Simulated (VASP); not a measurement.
Write the native input for VASP 6.6.1 that does the following.

* Task: single point
* Functional: PBE
* Potentials or basis: VASP PAW PBE potentials, release 64 (Zr_sv, Be, Mo_sv)
* Cutoff: 600 eV
* k mesh: 4 × 4 × 3
* Occupations: gaussian, width 0.2 eV
* Spin: no spin polarisation
* Dipole correction: no
* Further INCAR settings: ALGO = Normal; EDIFF = 1e-06; NBANDS = 43

The structure of Zr2BeMo3 lies in POSCAR:

```
Zr2BeMo3
1.0
    5.3806569898      0.0000000000      0.0000000000
   -2.6903284949      4.6597856423      0.0000000000
    0.0000000000      0.0000000000      4.8504901055
Zr Be Mo
2 1 3
Direct
    0.3333333333      0.6666666667      0.5000000000
    0.6666666667      0.3333333333      0.5000000000
    0.0000000000      0.0000000000      0.0000000000
    0.5000000000      0.0000000000      0.0000000000
    0.0000000000      0.5000000000      0.0000000000
    0.5000000000      0.5000000000      0.0000000000
```

The cell was generated, and may not be a known phase.

The input as run:

INCAR

```
PREC     = Accurate       # precision mode
ENCUT    = 600            # plane-wave cutoff, eV
EDIFF    = 1E-6           # SCF threshold, eV
ISMEAR   = 0              # smearing method
SIGMA    = 0.2            # smearing width, eV
LREAL    = False          # projectors in reciprocal space
LASPH    = True           # aspherical terms in the spheres
NELM     = 120            # most SCF steps
ALGO     = Normal         # electronic algorithm
ISIF     = 2              # what is computed and relaxed
LWAVE    = False          # write WAVECAR
LCHARG   = False          # write CHGCAR
GGA      = PE             # functional
NBANDS   = 43             # bands
GGA_COMPAT= False
```

KPOINTS

```
regular mesh
0
Gamma
  4 4 3
```

Potentials or basis: VASP PAW PBE potentials, release 64 (Zr_sv, Be, Mo_sv).

Command:

```console
$ cat potpaw_PBE.64/Zr_sv/POTCAR potpaw_PBE.64/Be/POTCAR potpaw_PBE.64/Mo_sv/POTCAR > POTCAR
$ mpirun -np 1 vasp_std > vasp.out
```

Results of the run:

```json
{"Pressure": "0.1 GPa", "Band gap on the k mesh": "zero (bands 34 and 35 overlap by 1.10 eV)"}
```

Caveat: the k points lie up to 0.43 Å⁻¹ apart, too coarse for converged energies and pressures of a metal.

Wall time 88 s on 1 thread of Intel Xeon 8481C, on a shared host, peak memory 0.31 GiB.
